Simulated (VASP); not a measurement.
# Re (P6/mmm) in VASP: notebook

The runs below take Re through single point, with LDA.

Everything below comes from runs of VASP 6.6.1. Logs are shortened: lines on timing, memory, paths and dates and some standing lists are left out, and cuts for length are marked.

## (1) The cell of the first run

The structure is hexagonal, space group P6/mmm (No. 191). Conventional cell: a = 4.376 Å, b = 4.376 Å, c = 2.739 Å, α = 90.00°, β = 90.00°, γ = 120.00°. Re (site symmetry 6/mmm) has 14 Re at 2.74 to 2.87 Å within 3.6 Å. Re (site symmetry -6m2) has 11 Re at 2.53 to 2.87 Å within 3.3 Å.

This isn't the form of Re at room conditions, which is hcp.

## (2) Single point, LDA (15.14 Å³/atom)

Contents of INCAR:

```
PREC = Accurate ; ENCUT = 520
EDIFF = 1E-6 ; ISMEAR = -1
SIGMA = 0.1 ; LREAL = False
LASPH = True ; NELM = 100
ALGO = Normal ; ISIF = 2
LWAVE = False ; LCHARG = False
GGA = CA ; NBANDS = 18
```

Contents of KPOINTS:

```
Automatic mesh
0
Gamma
  10 10 13
```

Contents of POSCAR:

```
Re
1.0
    4.3755379936      0.0000000000      0.0000000000
   -2.1877689968      3.7893270577      0.0000000000
    0.0000000000      0.0000000000      2.7393927265
Re
3
Direct
    0.0000000000      0.0000000000      0.0000000000
    0.3333333333      0.6666666667      0.5000000000
    0.6666666667      0.3333333333      0.5000000000
```

Potentials or basis: VASP PAW LDA potentials, release 64 (Re).

Started as:

```console
$ cat potpaw_LDA.64/Re/POTCAR > POTCAR
$ mpirun -np 1 vasp_std > vasp.out
```

OUTCAR:

```text
PREC = Accurate
   ENCUT = 520
   EDIFF = 1E-6
   ISMEAR = -1
   LREAL = False
   LASPH = True
   NELM = 100
   ISIF = 2
   GGA = CA

 ion  position               nearest neighbor table
   1  0.000  0.000  0.000-   2 2.87   3 2.87   2 2.87   3 2.87   3 2.87   3 2.87   2 2.87   2 2.87
                             3 2.87   3 2.87   2 2.87   2 2.87
   2  0.333  0.667  0.500-   3 2.53   3 2.53   3 2.53   1 2.87   1 2.87   1 2.87   1 2.87   1 2.87
                             1 2.87
   3  0.667  0.333  0.500-   2 2.53   2 2.53   2 2.53   1 2.87   1 2.87   1 2.87   1 2.87   1 2.87
                             1 2.87

  LATTYP: Found a hexagonal cell.
 ALAT       =     4.3755379936
 C/A-ratio  =     0.6260699211

  Lattice vectors:

 A1 = (   4.3755379936,   0.0000000000,   0.0000000000)
 A2 = (  -2.1877689968,   3.7893270577,   0.0000000000)
 A3 = (   0.0000000000,   0.0000000000,   2.7393927265)

Analysis of symmetry for initial positions (statically):
=====================================================================
 Subroutine PRICEL returns:
 Original cell was already a primitive cell.

 Routine SETGRP: Setting up the symmetry group for a
 hexagonal supercell.

 Subroutine GETGRP returns: Found 24 space group operations
 (whereof 24 operations were pure point group operations)
 out of a pool of 24 trial point group operations.

The static configuration has the point symmetry D_6h.

Analysis of symmetry for dynamics (positions and initial velocities):
=====================================================================
 Subroutine PRICEL returns:
 Original cell was already a primitive cell.

 Routine SETGRP: Setting up the symmetry group for a
 hexagonal supercell.

 Subroutine GETGRP returns: Found 24 space group operations
 (whereof 24 operations were pure point group operations)
 out of a pool of 24 trial point group operations.

The dynamic configuration has the point symmetry D_6h.

 Subroutine INISYM returns: Found 24 space group operations
 (whereof 24 operations are pure point group operations),
 and found     1 'primitive' translations

----------------------------------------------------------------------------------------

                                     Primitive cell

  volume of cell :      45.4201

  direct lattice vectors                    reciprocal lattice vectors
     4.375537994  0.000000000  0.000000000     0.228543325  0.131949550  0.000000000
    -2.187768997  3.789327058  0.000000000     0.000000000  0.263899100  0.000000000
     0.000000000  0.000000000  2.739392727     0.000000000  0.000000000  0.365044409

  length of vectors
     4.375537994  4.375537994  2.739392727     0.263899100  0.263899100  0.365044409

  position of ions in fractional coordinates (direct lattice)
     0.000000000  0.000000000  0.000000000
     0.333333333  0.666666667  0.500000000
     0.666666667  0.333333333  0.500000000

  ion indices of the primitive-cell ions
   primitive index   ion index
                 1           1
                 2           2
                 3           3

----------------------------------------------------------------------------------------

 KPOINTS: Automatic mesh

Automatic generation of k-mesh.
 Grid dimensions read from file:
 generate k-points for:   10   10   13

 Generating k-lattice:

  Cartesian coordinates                     Fractional coordinates (reciprocal lattice)
     0.022854332  0.013194955  0.000000000     0.100000000 -0.000000000  0.000000000
     0.000000000  0.026389910  0.000000000     0.000000000  0.100000000  0.000000000
     0.000000000  0.000000000  0.028080339     0.000000000  0.000000000  0.076923077

  Length of vectors
     0.026389910  0.026389910  0.028080339

  Shift w.r.t. Gamma in fractional coordinates (k-lattice)
     0.000000000  0.000000000  0.000000000

 Subroutine IBZKPT returns following result:
 ===========================================

 Found     98 irreducible k-points:

 Following reciprocal coordinates:
            Coordinates               Weight
  0.000000  0.000000  0.000000      1.000000
  0.100000 -0.000000  0.000000      6.000000
  0.200000 -0.000000  0.000000      6.000000
  0.300000 -0.000000  0.000000      6.000000
  0.400000 -0.000000  0.000000      6.000000
  0.500000  0.000000  0.000000      3.000000
[... 16 lines left out ...]
  0.300000  0.100000  0.076923     24.000000
  0.400000  0.100000  0.076923     24.000000
 [... further k-points ...]
   k-points           NKPTS =     98   k-points in BZ     NKDIM =     98   number of bands    NBANDS=     18
   number of dos      NEDOS =    301   number of ions     NIONS =      3
   total plane-waves  NPLWV =  25920
   dimension x,y,z NGX =    36 NGY =   36 NGZ =   20
   dimension x,y,z NGXF=    72 NGYF=   72 NGZF=   40
   ions per type =               3
   NGX,Y,Z   is equivalent  to a cutoff of  13.68, 13.68, 12.14 a.u.
   NGXF,Y,Z  is equivalent  to a cutoff of  27.36, 27.36, 24.27 a.u.
 SYSTEM =  unknown system
   PREC   = accura    normal or accurate (medium, high low for compatibility)
   ISTART =      0    job   : 0-new  1-cont  2-samecut
   ICHARG =      2    charge: 1-file 2-atom 10-const
   ISPIN  =      1    spin polarized calculation?
   LNONCOLLINEAR =      F non collinear calculations
   LSORBIT =      F    spin-orbit coupling
   LASPH  =      T    aspherical Exc in radial PAW
   ENCUT  =  520.0 eV  38.22 Ry    6.18 a.u.   8.14  8.14  5.09*2*pi/ulx,y,z
   NELM   =    100;   NELMIN=  2; NELMDL= -5     # of ELM steps
   EDIFF  = 0.1E-05   stopping-criterion for ELM
   LREAL  =      F    real-space projection
   EDIFFG = 0.1E-04   stopping-criterion for IOM
   NSW    =      0    number of steps for IOM
   IBRION =     -1    ionic relax: 0-MD 1-quasi-New 2-CG
   NFREE  =      0    steps in history (QN), initial steepest desc. (CG)
   ISIF   =      2    stress and relaxation
   ISYM   =      2    0-nonsym 1-usesym 2-fastsym
   POTIM  = 0.5000    time-step for ionic-motion
   TEBEG  =    0.0;   TEEND  =   0.0 temperature during run
   PSTRESS=    0.0 pullay stress
   NELECT =      21.0000    total number of electrons
   NUPDOWN=      -1.0000    fix difference up-down
   EMIN   =  10.00;   EMAX   =-10.00  energy-range for DOS
   EFERMI =   0.00;   METHOD = LEGACY
   ISMEAR =    -1;   SIGMA  =   0.10  broadening in eV -4-tet -1-fermi 0-gaus
   EFERMI_NEDOS =   21; number of points for ismear=-14 and -15
   IALGO  =     38    algorithm
   IMIX   =      4    mixing-type and parameters
     AMIX     =   0.40;   BMIX     =  1.00
     AMIX_MAG =   1.60;   BMIX_MAG =  1.00
  volume/ion in A,a.u.               =      15.14       102.17
  Fermi-wavevector in a.u.,A,eV,Ry     =   1.265898  2.392200 21.803299  1.602497
  Thomas-Fermi vector in A             =   2.399127
   LORBIT       =      0    0 simple, 1 ext, 2 COOP (PROOUT), +10 PAW based schemes
   GGA     = CA    functional components
   LHFCALC =     F    Hartree Fock is set to
   AEXX    =    0.0000 exact exchange contribution
   IVDW    =     0    specifies the selected vdW correction
   LEPSILON=     F    determine dielectric tensor
   LRPA    =     F    only Hartree local field effects (RPA)
 non-spin polarized calculation
  energy-cutoff  :      520.00
  volume of cell :       45.42
 maximum number of plane-waves:      1242
 NGX is ok and might be reduce to    36

 number of electron      21.0000002 magnetization

 Free energy of the ion-electron system (eV)
  ---------------------------------------------------
  ext. energy  EPLUGINS =         0.00000000
  ---------------------------------------------------
  free energy    TOTEN  =       -40.73153968 eV

  energy without entropy =      -40.66017507  energy(sigma->0) =      -40.69585737

 E-fermi :   7.5517     XC(G=0): -13.6710

 val. band max:        7.5482868892   @ k =   0.0000   0.0000   0.1538
 cond. band min:       7.5584237187   @ k =   0.2000   0.2000   0.3846
 fundamental gap:      0.0101368296
 Fermi energy:         7.5516609783

 k-point     1 :       0.0000    0.0000    0.0000
  band No.  band energies     occupation
      1      -2.0906      2.00000
      2       1.8103      2.00000
      3       4.4500      2.00000
      4       4.7870      2.00000
      5       4.7870      2.00000
      6       4.7962      2.00000
[... 10 lines left out ...]
     17      15.7198      0.00000
     18      17.3123      0.00000

 k-point     2 :       0.1000   -0.0000    0.0000
  band No.  band energies     occupation
      1      -1.9268      2.00000
      2       1.8645      2.00000
      3       3.7906      2.00000
      4       4.3198      2.00000
      5       4.3410      2.00000
      6       5.2457      2.00000
[... 10 lines left out ...]
     17      15.8049      0.00000
     18      16.8268      0.00000

 k-point     3 :       0.2000   -0.0000    0.0000
  band No.  band energies     occupation
      1      -1.4537      2.00000
      2       1.9480      2.00000
      3       2.9462      2.00000
      4       3.8033      2.00000
      5       4.0383      2.00000
      6       5.2733      2.00000
[... 10 lines left out ...]
     17      14.6925      0.00000
     18      15.2661      0.00000

 k-point     4 :       0.3000   -0.0000    0.0000
  band No.  band energies     occupation
      1      -0.7274      2.00000
      2       1.6874      2.00000
      3       2.5313      2.00000
      4       3.3782      2.00000
      5       3.9395      2.00000
      6       5.0107      2.00000
[... 375 lines left out ...]
      4       3.1913      2.00000
      5       4.3466      2.00000
      6       5.2697      2.00000
[... 10 lines left out ...]
     17      13.8161      0.00000
     18      14.3490      0.00000

 k-point    23 :       0.3000    0.1000    0.0769
  band No.  band energies     occupation
      1      -0.0647      2.00000
      2       1.5998      2.00000
      3       2.3179      2.00000
      4       3.3899      2.00000
      5       4.1575      2.00000
      6       5.0062      2.00000
[... 10 lines left out ...]
     17      12.3019      0.00000
     18      13.1270      0.00000

 k-point    24 :       0.4000    0.1000    0.0769
  band No.  band energies     occupation
      1       0.7432      2.00000
      2       1.3175      2.00000
      3       1.7281      2.00000
      4       3.8641      2.00000
      5       4.0881      2.00000
      6       4.4775      2.00000
[... 10 lines left out ...]
     17      11.2789      0.00000
     18      12.1434      0.00000

 [... further k-points ...]

------------------------ aborting loop because EDIFF is reached ----------------------------------------

  FORCE on cell =-STRESS in cart. coord.  units (eV):
  Direction    XX          YY          ZZ          XY          YZ          ZX
  --------------------------------------------------------------------------------------
  -------------------------------------------------------------------------------------
  Total       -3.9464240     -3.9464240     -3.3528223      0.0000000     -0.0000000      0.0000000
  in kB     -139.2087321   -139.2087321   -118.2696381      0.0000000     -0.0000000      0.0000000
  external PRESSURE =    -132.2290341 kB  Pullay stress =       0.0000000 kB

 VOLUME and BASIS-vectors are now :
 -----------------------------------------------------------------------------
  energy-cutoff  :      520.00
  volume of cell :       45.42
      direct lattice vectors                 reciprocal lattice vectors
     4.375537994  0.000000000  0.000000000     0.228543325  0.131949550  0.000000000
    -2.187768997  3.789327058  0.000000000     0.000000000  0.263899100  0.000000000
     0.000000000  0.000000000  2.739392727     0.000000000  0.000000000  0.365044409

 POSITION                                       TOTAL-FORCE (eV/Angst)
 -----------------------------------------------------------------------------------
      0.00000      0.00000      0.00000        -0.000000      0.000000      0.000000
     -0.00000      2.52622      1.36970        -0.000000      0.000000     -0.000000
      2.18777      1.26311      1.36970         0.000000     -0.000000      0.000000
 -----------------------------------------------------------------------------------
    total drift:                                0.000000      0.000000     -0.000000

  FREE ENERGIE OF THE ION-ELECTRON SYSTEM (eV)
  ---------------------------------------------------
  free  energy   TOTEN  =       -40.7315396804 eV

  energy  without entropy=      -40.6601750683  energy(sigma->0) =      -40.69585737
```

Wall time 54 s (1 thread of Intel Xeon 8481C, shared host); peak memory 0.19 GiB.

Results:

- Free energy: -40.7315 eV
- Pressure: -13.2 GPa
- Band gap on the k mesh: zero (an odd number of electrons rules out a gap without spin polarisation)

Stress tensor (GPa, compression positive):
```
-13.92   0.00   0.00
  0.00 -13.92   0.00
  0.00   0.00 -11.83
```

Caveat: the cell stands under tension; spin-orbit coupling is left out, which moves the levels of the heavy elements.

## (3) Single point, LDA

This run uses another cell than the first one, of 14.56 Å³/atom.

Contents of INCAR:

```
PREC = Accurate ; ENCUT = 520
EDIFF = 1E-7 ; ISMEAR = -1
SIGMA = 0.1 ; LREAL = F
LASPH = T ; NELM = 80
ALGO = Normal ; ISIF = 2
LWAVE = F ; LCHARG = F
NBANDS = 18
```

Contents of KPOINTS:

```
regular mesh
0
Gamma
  11 11 15
```

Contents of POSCAR:

```
Re
1.0
    4.3187063922      0.0000000000      0.0000000000
   -2.1593531961      3.7401094471      0.0000000000
    0.0000000000      0.0000000000      2.7038121703
Re
3
Direct
    0.0000000000      0.0000000000      0.0000000000
    0.3333333333      0.6666666667      0.5000000000
    0.6666666667      0.3333333333      0.5000000000
```

Potentials or basis: VASP PAW LDA potentials, release 64 (Re).

Started as:

```console
$ cat potpaw_LDA.64/Re/POTCAR > POTCAR
$ mpirun -np 1 vasp_std > vasp.out
```

Wall time 40 s (1 thread of Intel Xeon 8481C, shared host); peak memory 0.2 GiB.

The run converged. Its results:

- Free energy: -40.7995 eV
- Pressure: 1.0 GPa
- Band gap on the k mesh: zero (an odd number of electrons rules out a gap without spin polarisation)

Stress tensor (GPa, compression positive):
```
0.79 0.00 0.00
0.00 0.79 0.00
0.00 0.00 1.42
```

Levels at points of the mesh, in eV from the Fermi level:
```
           k point  band 8  band 9  band 10  band 11  band 12  band 13
(0.00, 0.00, 0.00)   -2.02   -0.88    -0.88    -0.03    -0.03     0.04
```

Caveat: spin-orbit coupling is left out, which moves the levels of the heavy elements.

(Part 1 of 2 ends here.)

The gap in the log of VASP goes by the Fermi energy; the results here count the filled bands.